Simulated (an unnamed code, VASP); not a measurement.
**CoSi in VASP and in the unnamed code**

Contents of INCAR:

```
PREC = Accurate
ENCUT = 600
EDIFF = 1E-7
ISMEAR = 0
SIGMA = 0.05
LREAL = False
LASPH = True
NELM = 120
ALGO = Normal
ISIF = 3
LWAVE = False
LCHARG = False
GGA = PE
IBRION = 2
NSW = 80
EDIFFG = -0.003
GGA_COMPAT = False
NELMIN = 4
```

Contents of KPOINTS:

```
Automatic mesh
0
Gamma
  12 12 12
```

File POSCAR:

```
CoSi
1.0
    4.4380000000      0.0000000000      0.0000000000
    0.0000000000      4.4380000000      0.0000000000
    0.0000000000      0.0000000000      4.4380000000
Co Si
4 4
Direct
    0.1400000000      0.1400000000      0.1400000000
    0.3600000000      0.8600000000      0.6400000000
    0.6400000000      0.3600000000      0.8600000000
    0.8600000000      0.6400000000      0.3600000000
    0.8430000000      0.8430000000      0.8430000000
    0.6570000000      0.1570000000      0.3430000000
    0.3430000000      0.6570000000      0.1570000000
    0.1570000000      0.3430000000      0.6570000000
```

Input for the unnamed code:

```yaml
crystal:
  lattice:
    - [4.438, 0.0, 0.0]
    - [0.0, 4.438, 0.0]
    - [0.0, 0.0, 4.438]
  atoms:
    - { symbol: Co, position: [0.14, 0.14, 0.14] }
    - { symbol: Co, position: [0.36, 0.86, 0.64] }
    - { symbol: Co, position: [0.64, 0.36, 0.86] }
    - { symbol: Co, position: [0.86, 0.64, 0.36] }
    - { symbol: Si, position: [0.843, 0.843, 0.843] }
    - { symbol: Si, position: [0.657, 0.157, 0.343] }
    - { symbol: Si, position: [0.343, 0.657, 0.157] }
    - { symbol: Si, position: [0.157, 0.343, 0.657] }
scf:
  occupations: { method: gaussian, width: 0.05 }
output:
  forces: true
  stress: true
hamiltonian:
  xc: pbe
kpoints:
  mp_grid: { grid: [12, 12, 12] }
relax:
  f_tol: 0.003
  cell: { stress_tol: 0.03 }
```

Alike in both runs: task relaxation of cell and atoms; functional PBE; k mesh 12 × 12 × 12; occupations gaussian, width 0.05 eV; no spin polarisation.

|  | VASP | unnamed code |
| --- | --- | --- |
| version | VASP 6.6.1 | unnamed code |
| potentials or method | VASP PAW PBE potentials, release 64 (Co, Si) | scalar-relativistic, plane waves, PAW |
| plane-wave cutoff (eV) | 600 | 420 |
| valence electrons in the cell | 52 | 84 |

VASP gave:

| Quantity | Value |
| --- | --- |
| relaxed volume (Å³/atom) | 10.86 |
| relaxed length of the cell vector where the two differ most in proportion (Å) | 4.429 |

Task: Estimate the unnamed code's values.

Result: Relaxed volume (Å³/atom): 10.87; relaxed length of the cell vector where the two differ most in proportion (Å): 4.431.

VASP's potentials hold 52 valence electrons a cell and the unnamed code's 84, so a difference there can come from the potentials and not from the codes.

Cost of the runs:

- unnamed code: 55 s of wall time on 8 threads of an Arm Neoverse V1, started by `dft run input.yaml --threads 8 --pin off --max-ram 16384MiB --backend cpu --events-out ev --progress --plain --runs-dir out`.

Each time is that of a single run on a host shared with other jobs, which can slow it. The unnamed code's time covers its whole relaxation, of 8 steps. The unnamed code was a development build. These times show the scale of the cost.
